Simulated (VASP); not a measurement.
# WS2 in VASP: a series of runs

The runs below take WS2 through single point, with PBE+D3(BJ).

Everything below comes from runs of VASP 6.6.1. Logs are shortened: lines on timing, memory, paths and dates and some standing lists are left out, and cuts for length are marked.

**1. The cell of the first run**

The cell holds a slab with vacuum, 3 atoms: a = 2.970 Å, b = 2.970 Å, c = 32.000 Å, α = 90.00°, β = 90.00°, γ = 120.00°.

**2. Single point, PBE+D3(BJ)**

INCAR reads:

```
ALGO = Normal
DIPOL = 0.5 0.5 0.500
EDIFF = 1E-6
ENCUT = 400
GGA = PE
GGA_COMPAT = F
IDIPOL = 3
ISIF = 2
ISMEAR = 0
IVDW = 12
LASPH = T
LCHARG = T
LDIPOL = T
LELF = T
LREAL = F
LVACPOTAV = T
LVHAR = T
LWAVE = F
NBANDS = 20
NELM = 120
NELMDL = -8
PREC = Accurate
SIGMA = 0.02
```

KPOINTS reads:

```
k-points
0
Gamma
  12 12 1
```

POSCAR reads:

```
WS2
1.0
    2.9700000000      0.0000000000      0.0000000000
   -1.4850000000      2.5720954492      0.0000000000
    0.0000000000      0.0000000000     32.0000000000
W S
1 2
Direct
    0.0000000000      0.0000000000      0.5000000000
    0.3333333333      0.6666666667      0.5505312500
    0.3333333333      0.6666666667      0.4494687500
```

Potentials or basis: VASP PAW PBE potentials, release 64 (W_sv, S).

Started as:

```sh
> cat potpaw_PBE.64/W_sv/POTCAR potpaw_PBE.64/S/POTCAR > POTCAR
> mpirun -np 1 vasp_std > vasp.out
```

OUTCAR:

```text
EDIFF = 1E-6
   ENCUT = 400
   GGA = PE
   ISIF = 2
   ISMEAR = 0
   IVDW = 12
   LASPH = T
   LREAL = F
   NELM = 120
   NELMDL = -8
   PREC = Accurate
 IVDW          = 12

 ion  position               nearest neighbor table
   1  0.000  0.000  0.500-   2 2.36   3 2.36   2 2.36   3 2.36   2 2.36   3 2.36
   2  0.333  0.667  0.551-   1 2.36   1 2.36   1 2.36
   3  0.333  0.667  0.449-   1 2.36   1 2.36   1 2.36

  LATTYP: Found a hexagonal cell.
 ALAT       =     2.9700000000
 C/A-ratio  =    10.7744107744

  Lattice vectors:

 A1 = (   2.9700000000,   0.0000000000,   0.0000000000)
 A2 = (  -1.4850000000,   2.5720954492,   0.0000000000)
 A3 = (   0.0000000000,   0.0000000000,  32.0000000000)

Analysis of symmetry for initial positions (statically):
=====================================================================
 Subroutine PRICEL returns:
 Original cell was already a primitive cell.

 Routine SETGRP: Setting up the symmetry group for a
 hexagonal supercell.

 Subroutine GETGRP returns: Found 12 space group operations
 (whereof 12 operations were pure point group operations)
 out of a pool of 24 trial point group operations.

The static configuration has the point symmetry D_3h.

Analysis of symmetry for dynamics (positions and initial velocities):
=====================================================================
 Subroutine PRICEL returns:
 Original cell was already a primitive cell.

 Routine SETGRP: Setting up the symmetry group for a
 hexagonal supercell.

 Subroutine GETGRP returns: Found 12 space group operations
 (whereof 12 operations were pure point group operations)
 out of a pool of 24 trial point group operations.

The dynamic configuration has the point symmetry D_3h.

 Subroutine INISYM returns: Found 12 space group operations
 (whereof 12 operations are pure point group operations),
 and found     1 'primitive' translations

----------------------------------------------------------------------------------------

                                     Primitive cell

  volume of cell :     244.4520

  direct lattice vectors                    reciprocal lattice vectors
     2.970000000  0.000000000  0.000000000     0.336700337  0.194394030  0.000000000
    -1.485000000  2.572095449  0.000000000     0.000000000  0.388788060  0.000000000
     0.000000000  0.000000000 32.000000000     0.000000000  0.000000000  0.031250000

  length of vectors
     2.970000000  2.970000000 32.000000000     0.388788060  0.388788060  0.031250000

  position of ions in fractional coordinates (direct lattice)
     0.000000000  0.000000000  0.500000000
     0.333333333  0.666666667  0.550531250
     0.333333333  0.666666667  0.449468750

  ion indices of the primitive-cell ions
   primitive index   ion index
                 1           1
                 2           2
                 3           3

----------------------------------------------------------------------------------------

 KPOINTS: k-points

Automatic generation of k-mesh.
 Grid dimensions read from file:
 generate k-points for:   12   12    1

 Generating k-lattice:

  Cartesian coordinates                     Fractional coordinates (reciprocal lattice)
     0.028058361  0.016199503  0.000000000     0.083333333  0.000000000  0.000000000
     0.000000000  0.032399005  0.000000000     0.000000000  0.083333333  0.000000000
     0.000000000  0.000000000  0.031250000     0.000000000  0.000000000  1.000000000

  Length of vectors
     0.032399005  0.032399005  0.031250000

  Shift w.r.t. Gamma in fractional coordinates (k-lattice)
     0.000000000  0.000000000  0.000000000

 Subroutine IBZKPT returns following result:
 ===========================================

 Found     19 irreducible k-points:

 Following reciprocal coordinates:
            Coordinates               Weight
  0.000000  0.000000  0.000000      1.000000
  0.083333  0.000000  0.000000      6.000000
  0.166667  0.000000  0.000000      6.000000
  0.250000 -0.000000  0.000000      6.000000
  0.333333  0.000000  0.000000      6.000000
  0.416667 -0.000000  0.000000      6.000000
[... 11 lines left out ...]
  0.333333  0.250000  0.000000     12.000000
  0.333333  0.333333  0.000000      2.000000
   k-points           NKPTS =     19   k-points in BZ     NKDIM =     19   number of bands    NBANDS=     20
   number of dos      NEDOS =    301   number of ions     NIONS =      3
   total plane-waves  NPLWV =  84000
   dimension x,y,z NGX =    20 NGY =   20 NGZ =  210
   dimension x,y,z NGXF=    40 NGYF=   40 NGZF=  420
   ions per type =               1   2
   NGX,Y,Z   is equivalent  to a cutoff of  11.20, 11.20, 10.91 a.u.
   NGXF,Y,Z  is equivalent  to a cutoff of  22.39, 22.39, 21.82 a.u.
 SYSTEM =  unknown system
   PREC   = accura    normal or accurate (medium, high low for compatibility)
   ISTART =      0    job   : 0-new  1-cont  2-samecut
   ICHARG =      2    charge: 1-file 2-atom 10-const
   ISPIN  =      1    spin polarized calculation?
   LNONCOLLINEAR =      F non collinear calculations
   LSORBIT =      F    spin-orbit coupling
   LASPH  =      T    aspherical Exc in radial PAW
   ENCUT  =  400.0 eV  29.40 Ry    5.42 a.u.   4.84  4.84 52.18*2*pi/ulx,y,z
   NELM   =    120;   NELMIN=  2; NELMDL= -8     # of ELM steps
   EDIFF  = 0.1E-05   stopping-criterion for ELM
   LREAL  =      F    real-space projection
   EDIFFG = 0.1E-04   stopping-criterion for IOM
   NSW    =      0    number of steps for IOM
   IBRION =     -1    ionic relax: 0-MD 1-quasi-New 2-CG
   NFREE  =      0    steps in history (QN), initial steepest desc. (CG)
   ISIF   =      2    stress and relaxation
   ISYM   =      2    0-nonsym 1-usesym 2-fastsym
   POTIM  = 0.5000    time-step for ionic-motion
   TEBEG  =    0.0;   TEEND  =   0.0 temperature during run
   PSTRESS=    0.0 pullay stress
   NELECT =      26.0000    total number of electrons
   NUPDOWN=      -1.0000    fix difference up-down
   EMIN   =  10.00;   EMAX   =-10.00  energy-range for DOS
   EFERMI =   0.00;   METHOD = LEGACY
   ISMEAR =     0;   SIGMA  =   0.02  broadening in eV -4-tet -1-fermi 0-gaus
   EFERMI_NEDOS =   21; number of points for ismear=-14 and -15
   IALGO  =     38    algorithm
   IMIX   =      4    mixing-type and parameters
     AMIX     =   0.40;   BMIX     =  1.00
     AMIX_MAG =   1.60;   BMIX_MAG =  1.00
  volume/ion in A,a.u.               =      81.48       549.88
  Fermi-wavevector in a.u.,A,eV,Ry     =   0.775654  1.465774  8.185800  0.601639
  Thomas-Fermi vector in A             =   1.877967
   LORBIT       =      0    0 simple, 1 ext, 2 COOP (PROOUT), +10 PAW based schemes
   GGA     = PE    functional components
   LHFCALC =     F    Hartree Fock is set to
   AEXX    =    0.0000 exact exchange contribution
   IVDW    =    12    specifies the selected vdW correction
   LEPSILON=     F    determine dielectric tensor
   LRPA    =     F    only Hartree local field effects (RPA)
 non-spin polarized calculation
 Gauss-broadening in eV      SIGMA  =   0.02
  energy-cutoff  :      400.00
  volume of cell :      244.45
 maximum number of plane-waves:      4485
 NGX is ok and might be reduce to    20
   NGX =  9   NGY =  9   NGZ =105

 dipolmoment           0.000000      0.000000      0.000000 electrons x Angstroem

 number of electron      26.0000005 magnetization

 dipolmoment           0.000000      0.000000     -0.000000 electrons x Angstroem

 Free energy of the ion-electron system (eV)
  ---------------------------------------------------
  ext. energy  EPLUGINS =         0.00000000
  ---------------------------------------------------
  free energy    TOTEN  =       -23.11866363 eV

  energy without entropy =      -23.11866363  energy(sigma->0) =      -23.11866363

 E-fermi :  -2.5199     XC(G=0):  -2.6073

 val. band max:       -2.8029168223   @ k =   0.3333   0.3333   0.0000
 cond. band min:      -1.0846127066   @ k =   0.1667   0.1667   0.0000
 fundamental gap:      1.7183041157
 Fermi energy:        -2.5198785875

 k-point     1 :       0.0000    0.0000    0.0000
  band No.  band energies     occupation
      1     -76.5012      2.00000
      2     -40.9378      2.00000
      3     -40.4933      2.00000
      4     -40.4933      2.00000
      5     -18.3502      2.00000
      6     -16.6840      2.00000
[... 12 lines left out ...]
     19       2.2424      0.00000
     20       2.7189      0.00000

 k-point     2 :       0.0833    0.0000    0.0000
  band No.  band energies     occupation
      1     -76.4982      2.00000
      2     -40.9291      2.00000
      3     -40.5404      2.00000
      4     -40.5040      2.00000
      5     -18.2022      2.00000
      6     -16.6207      2.00000
[... 12 lines left out ...]
     19       2.4134      0.00000
     20       2.8807      0.00000

 k-point     3 :       0.1667    0.0000    0.0000
  band No.  band energies     occupation
      1     -76.4901      2.00000
      2     -40.9052      2.00000
      3     -40.6671      2.00000
      4     -40.5329      2.00000
      5     -17.7787      2.00000
      6     -16.4394      2.00000
[... 12 lines left out ...]
     19       2.8928      0.00000
     20       3.3530      0.00000

 k-point     4 :       0.2500   -0.0000    0.0000
  band No.  band energies     occupation
      1     -76.4790      2.00000
      2     -40.8725      2.00000
      3     -40.8364      2.00000
      4     -40.5721      2.00000
      5     -17.1393      2.00000
      6     -16.1678      2.00000
[... 12 lines left out ...]
     19       3.6165      0.00000
     20       4.1258      0.00000

 k-point     5 :       0.3333    0.0000    0.0000
  band No.  band energies     occupation
      1     -76.4679      2.00000
      2     -41.0016      2.00000
      3     -40.8396      2.00000
      4     -40.6110      2.00000
      5     -16.3888      2.00000
      6     -15.8603      2.00000
[... 12 lines left out ...]
     19       4.2880      0.00000
     20       4.8729      0.00000

 k-point     6 :       0.4167   -0.0000    0.0000
  band No.  band energies     occupation
      1     -76.4597      2.00000
      2     -41.1200      2.00000
      3     -40.8154      2.00000
      4     -40.6393      2.00000
      5     -15.7136      2.00000
      6     -15.6035      2.00000
[... 12 lines left out ...]
     19       4.5887      0.00000
     20       5.1011      0.00000

 k-point     7 :       0.5000   -0.0000    0.0000
  band No.  band energies     occupation
      1     -76.4567      2.00000
      2     -41.1628      2.00000
      3     -40.8065      2.00000
      4     -40.6496      2.00000
      5     -15.5008      2.00000
      6     -15.4204      2.00000
[... 12 lines left out ...]
     19       4.7871      0.00000
     20       5.2740      0.00000
[... 162 lines left out ...]
 k-point    15 :       0.3333    0.1667    0.0000
  band No.  band energies     occupation
      1     -76.4567      2.00000
      2     -41.0797      2.00000
      3     -40.8066      2.00000
      4     -40.7387      2.00000
      5     -15.4698      2.00000
      6     -15.4664      2.00000
[... 12 lines left out ...]
     19       5.7517      0.00000
     20       5.8080      0.00000

 k-point    16 :       0.4167    0.1667    0.0000
  band No.  band energies     occupation
      1     -76.4542      2.00000
      2     -41.1082      2.00000
      3     -40.7989      2.00000
      4     -40.7569      2.00000
      5     -15.3682      2.00000
      6     -15.2037      2.00000
[... 12 lines left out ...]
     19       6.2548      0.00000
     20       6.6488      0.00000

 k-point    17 :       0.2500    0.2500    0.0000
  band No.  band energies     occupation
      1     -76.4567      2.00000
      2     -41.0399      2.00000
      3     -40.8066      2.00000
      4     -40.7804      2.00000
      5     -15.4812      2.00000
      6     -15.4594      2.00000
[... 12 lines left out ...]
     19       5.6388      0.00000
     20       5.9177      0.00000

 k-point    18 :       0.3333    0.2500    0.0000
  band No.  band energies     occupation
      1     -76.4527      2.00000
      2     -41.0468      2.00000
      3     -40.8487      2.00000
      4     -40.7945      2.00000
      5     -15.2848      2.00000
      6     -15.0786      2.00000
[... 12 lines left out ...]
     19       5.4965      0.00000
     20       6.5628      0.00000

 k-point    19 :       0.3333    0.3333    0.0000
  band No.  band energies     occupation
      1     -76.4512      2.00000
      2     -40.9891      2.00000
      3     -40.9349      2.00000
      4     -40.7901      2.00000
      5     -15.2086      2.00000
      6     -14.9298      2.00000
[... 12 lines left out ...]
     19       5.0706      0.00000
     20       6.6628      0.00000

------------------------ aborting loop because EDIFF is reached ----------------------------------------

 Edisp (eV)   -1.04883

 E8    (eV) :    -0.4723

  FORCE on cell =-STRESS in cart. coord.  units (eV):
  Direction    XX          YY          ZZ          XY          YZ          ZX
  --------------------------------------------------------------------------------------
  -------------------------------------------------------------------------------------
  Total       7.59713     7.59713     2.20817     0.00000     0.00000    -0.00000
  in kB      49.79279    49.79279    14.47273     0.00000     0.00000    -0.00000
  external pressure =       38.02 kB  Pullay stress =        0.00 kB

 VOLUME and BASIS-vectors are now :
 -----------------------------------------------------------------------------
  energy-cutoff  :      400.00
  volume of cell :      244.45
      direct lattice vectors                 reciprocal lattice vectors
     2.970000000  0.000000000  0.000000000     0.336700337  0.194394030  0.000000000
    -1.485000000  2.572095449  0.000000000     0.000000000  0.388788060  0.000000000
     0.000000000  0.000000000 32.000000000     0.000000000  0.000000000  0.031250000

 POSITION                                       TOTAL-FORCE (eV/Angst)
 -----------------------------------------------------------------------------------
      0.00000      0.00000     16.00000         0.000000     -0.000000     -0.000000
     -0.00000      1.71473     17.61700        -0.000000      0.000000      0.691833
     -0.00000      1.71473     14.38300         0.000000      0.000000     -0.691833
 -----------------------------------------------------------------------------------
    total drift:                                0.000000     -0.000000     -0.000000

  FREE ENERGIE OF THE ION-ELECTRON SYSTEM (eV)
  ---------------------------------------------------
  free  energy   TOTEN  =       -24.1674901726 eV

  energy  without entropy=      -24.1674901726  energy(sigma->0) =      -24.16749017

 vacuum level on the upper side and lower side of the slab         2.668         2.668
```

Wall time 2.4 min (1 thread of Intel Xeon 8481C, shared host); peak memory 0.29 GiB.

Results:

```
Free energy                : -24.1675 eV
Largest force              : 0.692 eV/Å
Band gap on the k mesh     : 1.72 eV (least direct gap 2.61 eV)
Dispersion energy per atom : -0.350 eV
```

Forces in eV/Å, atoms in the order of the input:
```
W    0.000  0.000  0.000
S    0.000  0.000  0.692
S    0.000  0.000 -0.692
```

Caveat: spin-orbit coupling is left out, which moves the levels of the heavy elements.

**3. Single point, PBE+D3(BJ)**

This run uses another cell than the first one.

Edit INCAR of step 2 so:

```diff
@@ -11,8 +11,5 @@
 LASPH = T
-LCHARG = T
+LCHARG = F
 LDIPOL = T
-LELF = T
 LREAL = F
-LVACPOTAV = T
-LVHAR = T
 LWAVE = F
```

KPOINTS is that of step 2.

POSCAR reads:

```
WS2
1.0
    3.2230000000      0.0000000000      0.0000000000
   -1.6115000000      2.7911998764      0.0000000000
    0.0000000000      0.0000000000     32.0000000000
W S
1 2
Direct
    0.0000000000      0.0000000000      0.5000000000
    0.3333333333      0.6666666667      0.5530937500
    0.3333333333      0.6666666667      0.4469062500
```

Potentials or basis: VASP PAW PBE potentials, release 64 (W_sv, S).

Started as:

```sh
> cat potpaw_PBE.64/W_sv/POTCAR potpaw_PBE.64/S/POTCAR > POTCAR
> mpirun -np 1 vasp_std > vasp.out
```

Wall time 3.7 min (1 thread of Intel Xeon (Emerald Rapids), shared host); peak memory 0.36 GiB.

It converged, with:

```
Free energy                : -24.1943 eV
Largest force              : 2.342 eV/Å
Band gap on the k mesh     : 1.56 eV (least direct gap 1.94 eV)
Dispersion energy per atom : -0.289 eV
```

Forces on the atoms (eV/Å):
```
W    0.000  0.000  0.000
S    0.000  0.000 -2.342
S    0.000  0.000  2.342
```

Levels at points of the mesh, in eV from the valence-band top:
| k point | band 11 | band 12 | band 13 | band 14 | band 15 | band 16 |
| --- | --- | --- | --- | --- | --- | --- |
| (0.00, 0.00, 0.00) | -1.18 | -1.18 | -0.46 | 2.50 | 2.50 | 2.64 |
| (0.50, 0.00, 0.00) | -2.38 | -1.02 | -0.98 | 2.71 | 2.92 | 3.57 |

Caveat: spin-orbit coupling is left out, which moves the levels of the heavy elements.
